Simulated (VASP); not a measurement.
Here is a VASP 6.6.1 calculation.

INCAR

```
PREC = Accurate ; ENCUT = 600
EDIFF = 1E-6 ; ISMEAR = -1
SIGMA = 0.05 ; LREAL = False
LASPH = True ; NELM = 120
ALGO = Normal ; ISIF = 2
LWAVE = False ; LCHARG = False
GGA = PE ; NBANDS = 9
GGA_COMPAT = False
```

Contents of KPOINTS:

```
regular mesh
0
Gamma
  14 14 14
```

File POSCAR:

```
Be
1.0
    0.0000000000      2.4484931511      2.4484931511
    2.4484931511      0.0000000000      2.4484931511
    2.4484931511      2.4484931511      0.0000000000
Be
2
Direct
    0.0000000000      0.0000000000      0.0000000000
    0.2500000000      0.2500000000      0.2500000000
```

Potentials or basis: VASP PAW PBE potentials, release 64 (Be).

Launch:

```console
$ cat potpaw_PBE.64/Be/POTCAR > POTCAR
$ mpirun -np 1 vasp_std > vasp.out
```

Question: Estimate the pressure.

Answer: 0.1 GPa.

Question: Predict the band gap on the k mesh.

Answer: Zero (bands 2 and 3 overlap by 6.22 eV).

The PBE single point behind this (2 atoms in its input) took 20 s (wall time) on one MPI rank of Intel Xeon 8481C. The host was shared with other jobs, which can slow a run.
